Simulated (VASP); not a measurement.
# Br (Pm-3m) in VASP: single point with PBE

Aim: the single point of Br with PBE.

Program: VASP 6.6.1. These are calculated values, not measurements. Logs are shortened: lines on timing, memory, paths and dates and some standing lists are left out, and cuts for length are marked.

## (1) The cell of the first run

Symmetry: Pm-3m, No. 221, cubic system. Conventional cell: a = 3.097 Å, b = 3.097 Å, c = 3.097 Å, α = 90.00°, β = 90.00°, γ = 90.00°. Within 4.1 Å of Br (site symmetry m-3m) lie 6 Br at 3.10 Å.

## (2) Single point, PBE

Input file INCAR:

```
PREC = Accurate ; ENCUT = 500
EDIFF = 1E-6 ; ISMEAR = 0
SIGMA = 0.02 ; LREAL = False
LASPH = True ; NELM = 120
ALGO = Normal ; ISIF = 2
LWAVE = False ; LCHARG = False
GGA = PE ; NBANDS = 10
GGA_COMPAT = False
```

Input file KPOINTS:

```
regular mesh
0
Gamma
  14 14 14
```

Input file POSCAR:

```
Br
1.0
    3.0974495316      0.0000000000      0.0000000000
    0.0000000000      3.0974495316      0.0000000000
    0.0000000000      0.0000000000      3.0974495316
Br
1
Direct
    0.0000000000      0.0000000000      0.0000000000
```

Potentials or basis: VASP PAW PBE potentials, release 64 (Br).

Launch:

```bash
> cat potpaw_PBE.64/Br/POTCAR > POTCAR
> mpirun -np 1 vasp_std > vasp.out
```

OUTCAR:

```text
PREC = Accurate
   ENCUT = 500
   EDIFF = 1E-6
   ISMEAR = 0
   LREAL = False
   LASPH = True
   NELM = 120
   ISIF = 2
   GGA = PE

 ion  position               nearest neighbor table
   1  0.000  0.000  0.000-

  LATTYP: Found a simple cubic cell.
 ALAT       =     3.0974495316

  Lattice vectors:

 A1 = (   3.0974495316,   0.0000000000,   0.0000000000)
 A2 = (   0.0000000000,   3.0974495316,   0.0000000000)
 A3 = (   0.0000000000,   0.0000000000,   3.0974495316)

Analysis of symmetry for initial positions (statically):
=====================================================================
 Subroutine PRICEL returns:
 Original cell was already a primitive cell.

 Routine SETGRP: Setting up the symmetry group for a
 simple cubic supercell.

 Subroutine GETGRP returns: Found 48 space group operations
 (whereof 48 operations were pure point group operations)
 out of a pool of 48 trial point group operations.

The static configuration has the point symmetry O_h .

Analysis of symmetry for dynamics (positions and initial velocities):
=====================================================================
 Subroutine PRICEL returns:
 Original cell was already a primitive cell.

 Routine SETGRP: Setting up the symmetry group for a
 simple cubic supercell.

 Subroutine GETGRP returns: Found 48 space group operations
 (whereof 48 operations were pure point group operations)
 out of a pool of 48 trial point group operations.

The dynamic configuration has the point symmetry O_h .

 Subroutine INISYM returns: Found 48 space group operations
 (whereof 48 operations are pure point group operations),
 and found     1 'primitive' translations

----------------------------------------------------------------------------------------

                                     Primitive cell

  volume of cell :      29.7175

  direct lattice vectors                    reciprocal lattice vectors
     3.097449532  0.000000000  0.000000000     0.322846261  0.000000000  0.000000000
     0.000000000  3.097449532  0.000000000     0.000000000  0.322846261  0.000000000
     0.000000000  0.000000000  3.097449532     0.000000000  0.000000000  0.322846261

  length of vectors
     3.097449532  3.097449532  3.097449532     0.322846261  0.322846261  0.322846261

  position of ions in fractional coordinates (direct lattice)
     0.000000000  0.000000000  0.000000000

  ion indices of the primitive-cell ions
   primitive index   ion index
                 1           1

----------------------------------------------------------------------------------------

 KPOINTS: regular mesh

Automatic generation of k-mesh.
 Grid dimensions read from file:
 generate k-points for:   14   14   14

 Generating k-lattice:

  Cartesian coordinates                     Fractional coordinates (reciprocal lattice)
     0.023060447  0.000000000  0.000000000     0.071428571  0.000000000  0.000000000
     0.000000000  0.023060447  0.000000000     0.000000000  0.071428571  0.000000000
     0.000000000  0.000000000  0.023060447     0.000000000  0.000000000  0.071428571

  Length of vectors
     0.023060447  0.023060447  0.023060447

  Shift w.r.t. Gamma in fractional coordinates (k-lattice)
     0.000000000  0.000000000  0.000000000

 Subroutine IBZKPT returns following result:
 ===========================================

 Found    120 irreducible k-points:

 Following reciprocal coordinates:
            Coordinates               Weight
  0.000000  0.000000  0.000000      1.000000
  0.071429  0.000000  0.000000      6.000000
  0.142857  0.000000  0.000000      6.000000
  0.214286  0.000000  0.000000      6.000000
  0.285714  0.000000  0.000000      6.000000
  0.357143  0.000000  0.000000      6.000000
[... 16 lines left out ...]
  0.285714  0.214286  0.000000     24.000000
  0.357143  0.214286  0.000000     24.000000
 [... further k-points ...]
   k-points           NKPTS =    120   k-points in BZ     NKDIM =    120   number of bands    NBANDS=     10
   number of dos      NEDOS =    301   number of ions     NIONS =      1
   total plane-waves  NPLWV =  13824
   dimension x,y,z NGX =    24 NGY =   24 NGZ =   24
   dimension x,y,z NGXF=    48 NGYF=   48 NGZF=   48
   ions per type =               1
   NGX,Y,Z   is equivalent  to a cutoff of  12.88, 12.88, 12.88 a.u.
   NGXF,Y,Z  is equivalent  to a cutoff of  25.76, 25.76, 25.76 a.u.
 SYSTEM =  unknown system
   PREC   = accura    normal or accurate (medium, high low for compatibility)
   ISTART =      0    job   : 0-new  1-cont  2-samecut
   ICHARG =      2    charge: 1-file 2-atom 10-const
   ISPIN  =      1    spin polarized calculation?
   LNONCOLLINEAR =      F non collinear calculations
   LSORBIT =      F    spin-orbit coupling
   LASPH  =      T    aspherical Exc in radial PAW
   ENCUT  =  500.0 eV  36.75 Ry    6.06 a.u.   5.65  5.65  5.65*2*pi/ulx,y,z
   NELM   =    120;   NELMIN=  2; NELMDL= -5     # of ELM steps
   EDIFF  = 0.1E-05   stopping-criterion for ELM
   LREAL  =      F    real-space projection
   EDIFFG = 0.1E-04   stopping-criterion for IOM
   NSW    =      0    number of steps for IOM
   IBRION =     -1    ionic relax: 0-MD 1-quasi-New 2-CG
   NFREE  =      0    steps in history (QN), initial steepest desc. (CG)
   ISIF   =      2    stress and relaxation
   ISYM   =      2    0-nonsym 1-usesym 2-fastsym
   POTIM  = 0.5000    time-step for ionic-motion
   TEBEG  =    0.0;   TEEND  =   0.0 temperature during run
   PSTRESS=    0.0 pullay stress
   NELECT =       7.0000    total number of electrons
   NUPDOWN=      -1.0000    fix difference up-down
   EMIN   =  10.00;   EMAX   =-10.00  energy-range for DOS
   EFERMI =   0.00;   METHOD = LEGACY
   ISMEAR =     0;   SIGMA  =   0.02  broadening in eV -4-tet -1-fermi 0-gaus
   EFERMI_NEDOS =   21; number of points for ismear=-14 and -15
   IALGO  =     38    algorithm
   IMIX   =      4    mixing-type and parameters
     AMIX     =   0.40;   BMIX     =  1.00
     AMIX_MAG =   1.60;   BMIX_MAG =  1.00
  volume/ion in A,a.u.               =      29.72       200.54
  Fermi-wavevector in a.u.,A,eV,Ry     =   1.011044  1.910596 13.908003  1.022209
  Thomas-Fermi vector in A             =   2.144070
   LORBIT       =      0    0 simple, 1 ext, 2 COOP (PROOUT), +10 PAW based schemes
   GGA     = PE    functional components
   LHFCALC =     F    Hartree Fock is set to
   AEXX    =    0.0000 exact exchange contribution
   IVDW    =     0    specifies the selected vdW correction
   LEPSILON=     F    determine dielectric tensor
   LRPA    =     F    only Hartree local field effects (RPA)
 non-spin polarized calculation
 Gauss-broadening in eV      SIGMA  =   0.02
  energy-cutoff  :      500.00
  volume of cell :       29.72
 maximum number of plane-waves:       768
 NGX is ok and might be reduce to    24

 number of electron       7.0000002 magnetization

 Free energy of the ion-electron system (eV)
  ---------------------------------------------------
  ext. energy  EPLUGINS =         0.00000000
  ---------------------------------------------------
  free energy    TOTEN  =        -1.20569787 eV

  energy without entropy =       -1.20529725  energy(sigma->0) =       -1.20549756

 E-fermi :   1.0925     XC(G=0):  -8.5722

 val. band max:        1.0866006787   @ k =   0.1429   0.0714   0.0000
 cond. band min:       1.0946736074   @ k =   0.2857   0.1429   0.0714
 fundamental gap:      0.0080729288
 Fermi energy:         1.0924796318

 k-point     1 :       0.0000    0.0000    0.0000
  band No.  band energies     occupation
      1     -14.5270      2.00000
      2       0.9498      2.00000
      3       0.9498      2.00000
      4       0.9498      2.00000
      5       7.5415      0.00000
      6      10.0069      0.00000
      7      10.0069      0.00000
      8      20.7540      0.00000
      9      20.7540      0.00000
     10      20.7540      0.00000

 k-point     2 :       0.0714    0.0000    0.0000
  band No.  band energies     occupation
      1     -14.4894      2.00000
      2       0.5782      2.00000
      3       0.9780      2.00000
      4       0.9780      2.00000
      5       7.7638      0.00000
      6      10.0632      0.00000
      7      10.3558      0.00000
      8      19.7953      0.00000
      9      19.7953      0.00000
     10      20.7924      0.00000

 k-point     3 :       0.1429    0.0000    0.0000
  band No.  band energies     occupation
      1     -14.3814      2.00000
      2      -0.3060      2.00000
      3       1.0587      1.98295
      4       1.0587      1.98295
      5       8.2157      0.00000
      6      10.2282      0.00000
      7      11.3524      0.00000
      8      18.4266      0.00000
      9      18.4266      0.00000
     10      20.3517      0.00000

 k-point     4 :       0.2143    0.0000    0.0000
  band No.  band energies     occupation
      1     -14.2171      2.00000
      2      -1.3483      2.00000
      3       1.1794      0.00000
      4       1.1794      0.00000
      5       8.7119      0.00000
      6      10.4887      0.00000
      7      12.6703      0.00000
      8      17.1602      0.00000
      9      17.1602      0.00000
     10      19.3707      0.00000

 k-point     5 :       0.2857    0.0000    0.0000
  band No.  band energies     occupation
      1     -14.0213      2.00000
      2      -2.3285      2.00000
      3       1.3195      0.00000
      4       1.3195      0.00000
      5       9.2584      0.00000
      6      10.8176      0.00000
      7      13.6216      0.00000
      8      16.0952      0.00000
      9      16.0952      0.00000
     10      19.2120      0.00000

 k-point     6 :       0.3571    0.0000    0.0000
  band No.  band energies     occupation
      1     -13.8307      2.00000
      2      -3.1189      2.00000
      3       1.4518      0.00000
      4       1.4518      0.00000
      5       9.8650      0.00000
      6      11.1642      0.00000
      7      13.6125      0.00000
      8      15.2888      0.00000
      9      15.2888      0.00000
     10      19.0288      0.00000
[... 183 lines left out ...]
 k-point    21 :       0.5000    0.1429    0.0000
  band No.  band energies     occupation
      1     -13.4984      2.00000
      2      -3.6441      2.00000
      3       0.4960      2.00000
      4       1.6805      0.00000
      5      10.6982      0.00000
      6      11.3384      0.00000
      7      12.9401      0.00000
      8      14.8313      0.00000
      9      15.2388      0.00000
     10      19.8292      0.00000

 k-point    22 :       0.2143    0.2143    0.0000
  band No.  band energies     occupation
      1     -13.9119      2.00000
      2      -1.1498      2.00000
      3      -0.9165      2.00000
      4       1.4014      0.00000
      5       9.7077      0.00000
      6      11.6361      0.00000
      7      13.7645      0.00000
      8      14.8435      0.00000
      9      17.1600      0.00000
     10      18.2193      0.00000

 k-point    23 :       0.2857    0.2143    0.0000
  band No.  band energies     occupation
      1     -13.7195      2.00000
      2      -2.0037      2.00000
      3      -0.8261      2.00000
      4       1.5365      0.00000
      5       9.9200      0.00000
      6      11.3550      0.00000
      7      14.2244      0.00000
      8      15.5198      0.00000
      9      16.4617      0.00000
     10      18.1336      0.00000

 k-point    24 :       0.3571    0.2143    0.0000
  band No.  band energies     occupation
      1     -13.5325      2.00000
      2      -2.7744      2.00000
      3      -0.6420      2.00000
      4       1.6638      0.00000
      5       9.7888      0.00000
      6      11.3192      0.00000
      7      14.3508      0.00000
      8      15.7325      0.00000
      9      16.0147      0.00000
     10      18.3416      0.00000

 [... further k-points ...]

------------------------ aborting loop because EDIFF is reached ----------------------------------------

  FORCE on cell =-STRESS in cart. coord.  units (eV):
  Direction    XX          YY          ZZ          XY          YZ          ZX
  --------------------------------------------------------------------------------------
  -------------------------------------------------------------------------------------
  Total        0.0025460      0.0025460      0.0025460     -0.0000000     -0.0000000      0.0000000
  in kB        0.1372641      0.1372641      0.1372641     -0.0000000     -0.0000000      0.0000000
  external PRESSURE =       0.1372641 kB  Pullay stress =       0.0000000 kB

 VOLUME and BASIS-vectors are now :
 -----------------------------------------------------------------------------
  energy-cutoff  :      500.00
  volume of cell :       29.72
      direct lattice vectors                 reciprocal lattice vectors
     3.097449532  0.000000000  0.000000000     0.322846261  0.000000000  0.000000000
     0.000000000  3.097449532  0.000000000     0.000000000  0.322846261  0.000000000
     0.000000000  0.000000000  3.097449532     0.000000000  0.000000000  0.322846261

 POSITION                                       TOTAL-FORCE (eV/Angst)
 -----------------------------------------------------------------------------------
      0.00000      0.00000      0.00000         0.000000      0.000000      0.000000
 -----------------------------------------------------------------------------------
    total drift:                               -0.000000      0.000000      0.000000

  FREE ENERGIE OF THE ION-ELECTRON SYSTEM (eV)
  ---------------------------------------------------
  free  energy   TOTEN  =        -1.2056978689 eV

  energy  without entropy=       -1.2052972499  energy(sigma->0) =       -1.20549756
```

It took 12 s on 1 thread of Intel Xeon 8481C, shared host; peak memory 0.15 GiB.

Results:

- Free energy: -1.2057 eV
- Pressure: 0.0 GPa
- Band gap on the k mesh: zero (an odd number of electrons rules out a gap without spin polarisation)

Caveat: an odd number of electrons without spin polarisation forces a metal; a magnetic or distorted state may lie lower.
